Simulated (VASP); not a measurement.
# SiO2 (P3_221) in VASP: relaxation of the atoms with LDA

Aim: the relaxation of the atoms of SiO2 with LDA.

Program: VASP 6.6.1. These are calculated values, not measurements. Logs are shortened: lines on timing, memory, paths and dates and some standing lists are left out, and cuts for length are marked.

## Step 1: The cell of the first run

It takes space group P3_221 (No. 154, trigonal). Conventional cell: a = 4.929 Å, b = 4.929 Å, c = 5.476 Å, α = 90.00°, β = 90.00°, γ = 120.00°. Si (site symmetry 2) has 4 O at 1.61 to 1.63 Å within 2.1 Å. O (site symmetry 1) has 2 Si at 1.61 to 1.63 Å within 2.1 Å.

## Step 2: Relaxation of the atoms, LDA

Contents of INCAR:

```
SYSTEM = SiO2
PREC = Accurate
ENCUT = 520
EDIFF = 1E-7
ISMEAR = 0
SIGMA = 0.01
LREAL = .False.
LASPH = .True.
NELM = 120
ALGO = Normal
ISIF = 2
LWAVE = .False.
LCHARG = .False.
GGA = CA
IBRION = 2
NSW = 80
EDIFFG = -0.002
GGA_COMPAT = .False.
NELMIN = 4
```

Contents of KPOINTS:

```
Automatic mesh
0
Gamma
  5 5 4
  0 0 0
```

Contents of POSCAR:

```
SiO2
1.0
    4.9293700000      0.0000000000      0.0000000000
   -2.4646850000      4.2689596000      0.0000000000
    0.0000000000      0.0000000000      5.4763100000
Si O
3 6
Direct
    0.4697300000      0.0000000000      0.6666666667
    0.0000000000      0.4697300000      0.3333333333
    0.5302700000      0.5302700000      0.0000000000
    0.4135400000      0.2675800000      0.7855800000
    0.7324200000      0.1459600000      0.4522466667
    0.8540400000      0.5864600000      0.1189133333
    0.2675800000      0.4135400000      0.2144200000
    0.1459600000      0.7324200000      0.5477533333
    0.5864600000      0.8540400000      0.8810866667
```

Potentials or basis: VASP PAW LDA potentials, release 64 (Si, O).

The run is started by

```
cat potpaw_LDA.64/Si/POTCAR potpaw_LDA.64/O/POTCAR > POTCAR
mpirun -np 1 vasp_std > vasp.out
```

OUTCAR:

```text
SYSTEM = SiO2
   PREC = Accurate
   ENCUT = 520
   EDIFF = 1E-7
   ISMEAR = 0
   LREAL = .False.
   LASPH = .True.
   NELM = 120
   ISIF = 2
   GGA = CA
   IBRION = 2
   NSW = 80
   EDIFFG = -0.002
   NELMIN = 4

 ion  position               nearest neighbor table
   1  0.470  0.000  0.667-   4 1.61   8 1.61   9 1.63   5 1.63   3 3.08   2 3.08   3 3.08   2 3.08

   2  0.000  0.470  0.333-   5 1.61   7 1.61   8 1.63   6 1.63   1 3.08   1 3.08   3 3.08   3 3.08

   3  0.530  0.530  0.000-   9 1.61   6 1.61   4 1.63   7 1.63   1 3.08   1 3.08   2 3.08   2 3.08

   4  0.414  0.268  0.786-   1 1.61   3 1.63
   5  0.732  0.146  0.452-   2 1.61   1 1.63
   6  0.854  0.586  0.119-   3 1.61   2 1.63
   7  0.268  0.414  0.214-   2 1.61   3 1.63
   8  0.146  0.732  0.548-   1 1.61   2 1.63
   9  0.586  0.854  0.881-   3 1.61   1 1.63

  LATTYP: Found a hexagonal cell.
 ALAT       =     4.9293700000
 C/A-ratio  =     1.1109553553

  Lattice vectors:

 A1 = (   4.9293700000,   0.0000000000,   0.0000000000)
 A2 = (  -2.4646850000,   4.2689596000,   0.0000000000)
 A3 = (   0.0000000000,   0.0000000000,   5.4763100000)

Analysis of symmetry for initial positions (statically):
=====================================================================
 Subroutine PRICEL returns:
 Original cell was already a primitive cell.

 Routine SETGRP: Setting up the symmetry group for a
 hexagonal supercell.

 Subroutine GETGRP returns: Found  6 space group operations
 (whereof  2 operations were pure point group operations)
 out of a pool of 24 trial point group operations.

The static configuration has the point symmetry C_2 .
 The point group associated with its full space group is D_3 .

Analysis of symmetry for dynamics (positions and initial velocities):
=====================================================================
 Subroutine PRICEL returns:
 Original cell was already a primitive cell.

 Routine SETGRP: Setting up the symmetry group for a
 hexagonal supercell.

 Subroutine GETGRP returns: Found  6 space group operations
 (whereof  2 operations were pure point group operations)
 out of a pool of 24 trial point group operations.

The dynamic configuration has the point symmetry C_2 .
 The point group associated with its full space group is D_3 .

 Subroutine INISYM returns: Found  6 space group operations
 (whereof  2 operations are pure point group operations),
 and found     1 'primitive' translations

[... 102 lines left out ...]
   EDIFFG = -.2E-02   stopping-criterion for IOM
   NSW    =     80    number of steps for IOM
   IBRION =      2    ionic relax: 0-MD 1-quasi-New 2-CG
   NFREE  =      1    steps in history (QN), initial steepest desc. (CG)
   ISIF   =      2    stress and relaxation
   ISYM   =      2    0-nonsym 1-usesym 2-fastsym
   POTIM  = 0.5000    time-step for ionic-motion
   TEBEG  =    0.0;   TEEND  =   0.0 temperature during run
   PSTRESS=    0.0 pullay stress
   NELECT =      48.0000    total number of electrons
   NUPDOWN=      -1.0000    fix difference up-down
   EMIN   =  10.00;   EMAX   =-10.00  energy-range for DOS
   EFERMI =   0.00;   METHOD = LEGACY
   ISMEAR =     0;   SIGMA  =   0.01  broadening in eV -4-tet -1-fermi 0-gaus
   EFERMI_NEDOS =   21; number of points for ismear=-14 and -15
   IALGO  =     38    algorithm
   IMIX   =      4    mixing-type and parameters
     AMIX     =   0.40;   BMIX     =  1.00
     AMIX_MAG =   1.60;   BMIX_MAG =  1.00
  volume/ion in A,a.u.               =      12.80        86.41
  Fermi-wavevector in a.u.,A,eV,Ry     =   1.222610  2.310399 20.337664  1.494776
  Thomas-Fermi vector in A             =   2.357751
   LORBIT       =      0    0 simple, 1 ext, 2 COOP (PROOUT), +10 PAW based schemes
   GGA     = CA    functional components
   LHFCALC =     F    Hartree Fock is set to
   AEXX    =    0.0000 exact exchange contribution
   IVDW    =     0    specifies the selected vdW correction
   LEPSILON=     F    determine dielectric tensor
   LRPA    =     F    only Hartree local field effects (RPA)
 conjugate gradient relaxation of ions
 non-spin polarized calculation
 Gauss-broadening in eV      SIGMA  =   0.01
  energy-cutoff  :      520.00
  volume of cell :      115.24
 maximum number of plane-waves:      3116
 NGX is ok and might be reduce to    40
   NGX = 19   NGY = 19   NGZ = 21

--------------------------------------- Ionic step        1  -------------------------------------------

 number of electron      48.0000009 magnetization

 Free energy of the ion-electron system (eV)
  ---------------------------------------------------
  ext. energy  EPLUGINS =         0.00000000
  ---------------------------------------------------
  free energy    TOTEN  =       -77.88232030 eV

  energy without entropy =      -77.88232030  energy(sigma->0) =      -77.88232030

------------------------ aborting loop because EDIFF is reached ----------------------------------------

  FORCE on cell =-STRESS in cart. coord.  units (eV):
  Direction    XX          YY          ZZ          XY          YZ          ZX
  --------------------------------------------------------------------------------------
  -------------------------------------------------------------------------------------
  Total       -2.0810054     -2.0810053     -3.1882834      0.0000000     -0.0000000      0.0000000
  in kB      -28.9322561    -28.9322555    -44.3267619      0.0000000     -0.0000000      0.0000000
  external PRESSURE =     -34.0637579 kB  Pullay stress =       0.0000000 kB
[... 110 lines left out ...]
  FREE ENERGIE OF THE ION-ELECTRON SYSTEM (eV)
  ---------------------------------------------------
  free  energy   TOTEN  =       -77.8860907060 eV

  energy  without entropy=      -77.8860907060  energy(sigma->0) =      -77.88609071

[... ionic steps 4 to 10 ...]

--------------------------------------- Ionic step       11  -------------------------------------------

 number of electron      47.9999993 magnetization

------------------------ aborting loop because EDIFF is reached ----------------------------------------
[... 81 lines left out ...]
--------------------------------------- Ionic step       13  -------------------------------------------

 number of electron      47.9999993 magnetization

 Free energy of the ion-electron system (eV)
  ---------------------------------------------------
  ext. energy  EPLUGINS =         0.00000000
  ---------------------------------------------------
  free energy    TOTEN  =       -77.89475582 eV

  energy without entropy =      -77.89475582  energy(sigma->0) =      -77.89475582

 E-fermi :   0.7415     XC(G=0):  -9.7002

 val. band max:        0.6913298083   @ k =   0.4000   0.2000   0.0000
 cond. band min:       6.3766709702   @ k =   0.0000   0.0000   0.0000
 fundamental gap:      5.6853411619
 Fermi energy:         0.7415447854

 k-point     1 :       0.0000    0.0000    0.0000
  band No.  band energies     occupation
      1     -18.4561      2.00000
      2     -16.9144      2.00000
      3     -16.9144      2.00000
      4     -16.2318      2.00000
      5     -16.1876      2.00000
      6     -16.1876      2.00000
[... 569 lines left out ...]
  FREE ENERGIE OF THE ION-ELECTRON SYSTEM (eV)
  ---------------------------------------------------
  free  energy   TOTEN  =       -77.8947558154 eV

  energy  without entropy=      -77.8947558154  energy(sigma->0) =      -77.89475582

 reached required accuracy - stopping structural energy minimisation
```

CONTCAR:

```text
SiO2
   1.00000000000000
     4.9293699999999996    0.0000000000000000    0.0000000000000000
    -2.4646849999999998    4.2689595999999996    0.0000000000000000
     0.0000000000000000    0.0000000000000000    5.4763099999999998
  Si              O
     3     6
Direct
     0.4721513047142341    0.0000000000000000    0.6666666667000030
     0.0000000000000000    0.4721513047142341    0.3333333332999970
     0.5278486952857659    0.5278486952857659    0.0000000000000000
     0.4144557732609968    0.2637258269861472    0.7896366305690411
     0.7362741730138528    0.1507299462748568    0.4563032972690370
     0.8492700537251433    0.5855442267390031    0.1229699638690381
     0.2637258269861472    0.4144557732609968    0.2103633694309590
     0.1507299462748568    0.7362741730138528    0.5436967027309630
     0.5855442267390031    0.8492700537251433    0.8770300361309619

  0.00000000E+00  0.00000000E+00  0.00000000E+00
  0.00000000E+00  0.00000000E+00  0.00000000E+00
  0.00000000E+00  0.00000000E+00  0.00000000E+00
  0.00000000E+00  0.00000000E+00  0.00000000E+00
  0.00000000E+00  0.00000000E+00  0.00000000E+00
  0.00000000E+00  0.00000000E+00  0.00000000E+00
  0.00000000E+00  0.00000000E+00  0.00000000E+00
  0.00000000E+00  0.00000000E+00  0.00000000E+00
  0.00000000E+00  0.00000000E+00  0.00000000E+00
```

Run time: 6.1 min. Hardware: 1 thread of Intel Xeon 8259CL, shared host; peak memory 0.22 GiB.

Results:

```yaml
Free_energy: -77.8948 eV
Energy_gained_by_relaxing: 1.4 meV/atom
Ionic_steps: 13
Pressure_after_relaxing: -1.2 GPa
Band_gap_on_the_k_mesh: 5.69 eV (least direct gap 6.01 eV)
```

Step by step:
| step | energy change (eV) | largest force (eV/Å) | pressure (GPa) |
| --- | --- | --- | --- |
| 1 | 0.0000 | 0.2358 | -3.41 |
| 2 | 0.0067 | 0.4957 | -2.73 |
| 3 | -0.0038 | 0.1411 | -3.18 |
| 4 | -0.0080 | 0.0748 | -2.52 |
| 5 | -0.0090 | 0.0496 | -2.00 |
| 6 | -0.0100 | 0.0431 | -1.89 |
| 7 | -0.0118 | 0.0260 | -1.55 |
| 8 | -0.0111 | 0.0606 | -0.90 |
| 9 | -0.0122 | 0.0215 | -1.29 |
| 10 | -0.0124 | 0.0212 | -1.25 |
| 11 | -0.0124 | 0.0212 | -1.25 |
| 12 | -0.0116 | 0.1357 | -1.22 |
| 13 | -0.0124 | 0.0010 | -1.24 |

Final structure:
```xyz
9
Lattice="4.9294 0.0000 0.0000 -2.4647 4.2690 0.0000 0.0000 0.0000 5.4763" Properties=species:S:1:pos:R:3 pbc="T T T"
Si    2.3274    0.0000    3.6509
Si   -1.1637    2.0156    1.8254
Si    1.3010    2.2534    0.0000
O     1.3930    1.1258    4.3243
O     3.2579    0.6435    2.4989
O     2.7432    2.4997    0.6734
O     0.2785    1.7693    1.1520
O    -1.0717    3.1431    2.9775
O     0.7932    3.6255    4.8029
```
